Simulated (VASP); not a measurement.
# TmTaSe4 (P4/mmm) in VASP: notebook

TmTaSe4 is run at these levels: PBE; tasks: single point, relaxation of cell and atoms.

Program: VASP 6.6.1. These are calculated values, not measurements. Logs are shortened: lines on timing, memory, paths and dates and some standing lists are left out, and cuts for length are marked.

## 1. The cell of the first run

Symmetry: P4/mmm, No. 123, tetragonal system. The conventional cell has a = 4.569 Å, b = 4.569 Å, c = 6.468 Å, α = 90.00°, β = 90.00°, γ = 90.00°. Tm (site symmetry 4/mmm) has 8 Se at 2.81 Å within 3.7 Å. Within 3.7 Å of Ta (site symmetry 4/mmm) lie 8 Se at 2.79 Å. Within 3.7 Å of Se (site symmetry 2mm) lie 2 Ta at 2.79 Å and 2 Tm at 2.81 Å and 6 Se at 3.19 to 3.28 Å.

The cell was built from a structure type or drawn by symmetry, and may not be a known phase.

## 2. Single point, PBE

Input file INCAR:

```
  ALGO = Normal
  EDIFF = 1E-6
  ENCUT = 500
  GGA = PE
  GGA_COMPAT = F
  ISIF = 2
  ISMEAR = 0
  LASPH = T
  LCHARG = F
  LMAXMIX = 6
  LREAL = F
  LWAVE = F
  NBANDS = 31
  NELM = 200
  PREC = Accurate
  SIGMA = 0.1
```

Input file KPOINTS:

```
k-points
0
Gamma
  4 4 4
```

Input file POSCAR:

```
TmTaSe4
1.0
    4.5687395900      0.0000000000      0.0000000000
    0.0000000000      4.5687395900      0.0000000000
    0.0000000000      0.0000000000      6.4676328700
Tm Ta Se
1 1 4
Direct
    0.0000000000      0.0000000000      0.0000000000
    0.5000000000      0.5000000000      0.5000000000
    0.5000000000      0.0000000000      0.7464669900
    0.0000000000      0.5000000000      0.2535330100
    0.5000000000      0.0000000000      0.2535330100
    0.0000000000      0.5000000000      0.7464669900
```

Potentials or basis: VASP PAW PBE potentials, release 64 (Tm_3, Ta_pv, Se), 4f in core.

On the command line:

```console
$ cat potpaw_PBE.64/Tm_3/POTCAR potpaw_PBE.64/Ta_pv/POTCAR potpaw_PBE.64/Se/POTCAR > POTCAR
$ mpirun -np 1 vasp_std > vasp.out
```

OUTCAR:

```text
EDIFF = 1E-6
   ENCUT = 500
   GGA = PE
   ISIF = 2
   ISMEAR = 0
   LASPH = T
   LREAL = F
   NELM = 200
   PREC = Accurate

 ion  position               nearest neighbor table
   1  0.000  0.000  0.000-   3 2.81   4 2.81   5 2.81   6 2.81   4 2.81   6 2.81   3 2.81   5 2.81

   2  0.500  0.500  0.500-   3 2.79   4 2.79   5 2.79   6 2.79   3 2.79   5 2.79   4 2.79   6 2.79

   3  0.500  0.000  0.746-   2 2.79   2 2.79   1 2.81   1 2.81
   4  0.000  0.500  0.254-   2 2.79   2 2.79   1 2.81   1 2.81
   5  0.500  0.000  0.254-   2 2.79   2 2.79   1 2.81   1 2.81
   6  0.000  0.500  0.746-   2 2.79   2 2.79   1 2.81   1 2.81

  LATTYP: Found a simple tetragonal cell.
 ALAT       =     4.5687395900
 C/A-ratio  =     1.4156273831

  Lattice vectors:

 A1 = (   4.5687395900,   0.0000000000,   0.0000000000)
 A2 = (   0.0000000000,   4.5687395900,   0.0000000000)
 A3 = (   0.0000000000,   0.0000000000,   6.4676328700)

Analysis of symmetry for initial positions (statically):
=====================================================================
 Subroutine PRICEL returns:
 Original cell was already a primitive cell.

 Routine SETGRP: Setting up the symmetry group for a
 simple tetragonal supercell.

 Subroutine GETGRP returns: Found 16 space group operations
 (whereof 16 operations were pure point group operations)
 out of a pool of 16 trial point group operations.

The static configuration has the point symmetry D_4h.

Analysis of symmetry for dynamics (positions and initial velocities):
=====================================================================
 Subroutine PRICEL returns:
 Original cell was already a primitive cell.

 Routine SETGRP: Setting up the symmetry group for a
 simple tetragonal supercell.

 Subroutine GETGRP returns: Found 16 space group operations
 (whereof 16 operations were pure point group operations)
 out of a pool of 16 trial point group operations.

The dynamic configuration has the point symmetry D_4h.

 Subroutine INISYM returns: Found 16 space group operations
 (whereof 16 operations are pure point group operations),
 and found     1 'primitive' translations

----------------------------------------------------------------------------------------
[... 93 lines left out ...]
   NELM   =    200;   NELMIN=  2; NELMDL= -5     # of ELM steps
   EDIFF  = 0.1E-05   stopping-criterion for ELM
   LREAL  =      F    real-space projection
   EDIFFG = 0.1E-04   stopping-criterion for IOM
   NSW    =      0    number of steps for IOM
   IBRION =     -1    ionic relax: 0-MD 1-quasi-New 2-CG
   NFREE  =      0    steps in history (QN), initial steepest desc. (CG)
   ISIF   =      2    stress and relaxation
   ISYM   =      2    0-nonsym 1-usesym 2-fastsym
   POTIM  = 0.5000    time-step for ionic-motion
   TEBEG  =    0.0;   TEEND  =   0.0 temperature during run
   PSTRESS=    0.0 pullay stress
   NELECT =      44.0000    total number of electrons
   NUPDOWN=      -1.0000    fix difference up-down
   EMIN   =  10.00;   EMAX   =-10.00  energy-range for DOS
   EFERMI =   0.00;   METHOD = LEGACY
   ISMEAR =     0;   SIGMA  =   0.10  broadening in eV -4-tet -1-fermi 0-gaus
   EFERMI_NEDOS =   21; number of points for ismear=-14 and -15
   IALGO  =     38    algorithm
   IMIX   =      4    mixing-type and parameters
     AMIX     =   0.40;   BMIX     =  1.00
     AMIX_MAG =   1.60;   BMIX_MAG =  1.00
  volume/ion in A,a.u.               =      22.50       151.84
  Fermi-wavevector in a.u.,A,eV,Ry     =   1.126626  2.129014 17.269678  1.269286
  Thomas-Fermi vector in A             =   2.263308
   LORBIT       =      0    0 simple, 1 ext, 2 COOP (PROOUT), +10 PAW based schemes
   GGA     = PE    functional components
   LHFCALC =     F    Hartree Fock is set to
   AEXX    =    0.0000 exact exchange contribution
   IVDW    =     0    specifies the selected vdW correction
   LEPSILON=     F    determine dielectric tensor
   LRPA    =     F    only Hartree local field effects (RPA)
 non-spin polarized calculation
 Gauss-broadening in eV      SIGMA  =   0.10
  energy-cutoff  :      500.00
  volume of cell :      135.00
 maximum number of plane-waves:      3448
 NGX is ok and might be reduce to    36
   NGX = 17   NGY = 17   NGZ = 23

 number of electron      44.0000001 magnetization

 Free energy of the ion-electron system (eV)
  ---------------------------------------------------
  ext. energy  EPLUGINS =         0.00000000
  ---------------------------------------------------
  free energy    TOTEN  =       -34.79032772 eV

  energy without entropy =      -34.77617753  energy(sigma->0) =      -34.78325263

 E-fermi :   4.4871     XC(G=0): -10.1756

 val. band max:        4.4804013508   @ k =   0.5000   0.0000   0.2500
 cond. band min:       4.5164724073   @ k =   0.5000   0.0000   0.5000
 fundamental gap:      0.0360710565
 Fermi energy:         4.4870819628

 k-point     1 :       0.0000    0.0000    0.0000
  band No.  band energies     occupation
      1     -31.3204      2.00000
      2     -31.3204      2.00000
      3     -31.2868      2.00000
      4     -20.5914      2.00000
      5     -20.5843      2.00000
      6     -20.5843      2.00000
[... 601 lines left out ...]
     30       9.1487      0.00000
     31       9.1488      0.00000

------------------------ aborting loop because EDIFF is reached ----------------------------------------

  FORCE on cell =-STRESS in cart. coord.  units (eV):
  Direction    XX          YY          ZZ          XY          YZ          ZX
  --------------------------------------------------------------------------------------
  -------------------------------------------------------------------------------------
  Total        4.3237596      4.3237596      3.5188247      0.0000000      0.0000000      0.0000000
  in kB       51.3137738     51.3137738     41.7609191      0.0000000      0.0000000      0.0000000
  external PRESSURE =      48.1294889 kB  Pullay stress =       0.0000000 kB

 VOLUME and BASIS-vectors are now :
 -----------------------------------------------------------------------------
  energy-cutoff  :      500.00
  volume of cell :      135.00
      direct lattice vectors                 reciprocal lattice vectors
     4.568739590  0.000000000  0.000000000     0.218878748  0.000000000  0.000000000
     0.000000000  4.568739590  0.000000000     0.000000000  0.218878748  0.000000000
     0.000000000  0.000000000  6.467632870     0.000000000  0.000000000  0.154616074

 POSITION                                       TOTAL-FORCE (eV/Angst)
 -----------------------------------------------------------------------------------
      0.00000      0.00000      0.00000         0.000000     -0.000000      0.000000
      2.28437      2.28437      3.23382         0.000000     -0.000000      0.000000
      2.28437      0.00000      4.82787        -0.000000     -0.000000     -0.961561
      0.00000      2.28437      1.63976         0.000000      0.000000      0.961561
      2.28437      0.00000      1.63976        -0.000000     -0.000000      0.961561
      0.00000      2.28437      4.82787        -0.000000      0.000000     -0.961561
 -----------------------------------------------------------------------------------
    total drift:                                0.000000      0.000000      0.000000

  FREE ENERGIE OF THE ION-ELECTRON SYSTEM (eV)
  ---------------------------------------------------
  free  energy   TOTEN  =       -34.7903277224 eV

  energy  without entropy=      -34.7761775336  energy(sigma->0) =      -34.78325263
```

stdout:

```text
POSCAR found type information on POSCAR TmTaSe
 POSCAR found :  3 types and       6 ions
 scaLAPACK will be used
 LDA part: xc-table for (Slater+PW92), standard interpolation
 POSCAR, INCAR and KPOINTS ok, starting setup
 FFT: planning ... GRIDC
 FFT: planning ... GRID_SOFT
 FFT: planning ... GRID
 WAVECAR not read
 entering main loop
```

It took 42 s on 1 thread of Intel Xeon 6975P-C (Granite Rapids), shared host; peak memory 0.27 GiB.

What came out:

* Free energy: -34.7903 eV
* Pressure: 4.8 GPa
* Largest force: 0.962 eV/Å
* Band gap on the k mesh: zero (bands 22 and 23 overlap by 0.94 eV)

Forces in eV/Å, atoms in the order of the input:
```
Tm   0.000  0.000  0.000
Ta   0.000  0.000  0.000
Se   0.000  0.000 -0.962
Se   0.000  0.000  0.962
Se   0.000  0.000  0.962
Se   0.000  0.000 -0.962
```

Caveat: the cell stands under pressure; spin-orbit coupling is left out, which moves the levels of the heavy elements; the 4f electrons are frozen in the core, so they carry no moment and show no levels; the run has no spin polarisation. Spin polarisation is off, so any magnetic state and its effect on volume and gap are missing.

## 3. Single point, PBE

This run uses another cell than the first one, of 23.64 Å³/atom.

Input file INCAR:

```
  PREC = Accurate
  ENCUT = 500
  EDIFF = 1E-6
  ISMEAR = 0
  SIGMA = 0.1
  LREAL = F
  LASPH = T
  NELM = 200
  ALGO = Normal
  ISIF = 2
  LWAVE = F
  LCHARG = F
  GGA = PE
  NBANDS = 31
  GGA_COMPAT = F
  LMAXMIX = 6
```

Input file KPOINTS:

```
Automatic mesh
0
Gamma
  4 4 4
```

Input file POSCAR:

```
TmTaSe4
1.0
    4.6285038187      0.0000000000      0.0000000000
    0.0000000000      4.6285038187      0.0000000000
    0.0000000000      0.0000000000      6.6204695499
Tm Ta Se
1 1 4
Direct
    0.0000000000      0.0000000000      0.0000000000
    0.5000000000      0.5000000000      0.5000000000
    0.5000000000      0.0000000000      0.7332945682
    0.0000000000      0.5000000000      0.2667054318
    0.5000000000      0.0000000000      0.2667054318
    0.0000000000      0.5000000000      0.7332945682
```

Potentials or basis: VASP PAW PBE potentials, release 64 (Tm_3, Ta_pv, Se), 4f in core.

On the command line:

```console
$ cat potpaw_PBE.64/Tm_3/POTCAR potpaw_PBE.64/Ta_pv/POTCAR potpaw_PBE.64/Se/POTCAR > POTCAR
$ mpirun -np 1 vasp_std > vasp.out
```

Wall time 44 s (1 thread of Intel Xeon 6975P-C (Granite Rapids), shared host); peak memory 0.28 GiB.

Results (log left out):

* Free energy: -35.0510 eV
* Pressure: 0.3 GPa
* Largest force: 0.006 eV/Å
* Band gap on the k mesh: zero (bands 22 and 23 overlap by 0.87 eV)

Forces on the atoms (eV/Å):
```
Tm   0.000  0.000  0.000
Ta   0.000  0.000  0.000
Se   0.000  0.000  0.006
Se   0.000  0.000 -0.006
Se   0.000  0.000 -0.006
Se   0.000  0.000  0.006
```

Stress tensor (GPa, compression positive):
```
0.30 0.00 0.00
0.00 0.30 0.00
0.00 0.00 0.44
```

Levels at points of the mesh, in eV from the Fermi level:
```csv
k point,band 20,band 21,band 22,band 23,band 24,band 25
"(0.00, 0.00, 0.00)",-0.37,-0.31,-0.31,-0.15,0.93,1.26
"(0.50, 0.00, 0.00)",-1.82,-0.95,-0.42,-0.07,1.09,2.25
"(0.50, 0.50, 0.00)",-0.42,-0.38,0.02,0.87,1.13,1.46
"(0.00, 0.00, 0.50)",-0.60,-0.54,-0.54,-0.11,-0.06,1.99
"(0.50, 0.00, 0.50)",-2.42,-1.94,-1.88,0.01,0.57,1.49
"(0.50, 0.50, 0.50)",-0.19,-0.03,0.68,0.69,0.92,1.88
```

Caveat: spin-orbit coupling is left out, which moves the levels of the heavy elements; the 4f electrons are frozen in the core, so they carry no moment and show no levels; the run has no spin polarisation.

(Part 1 of 2 ends here.)
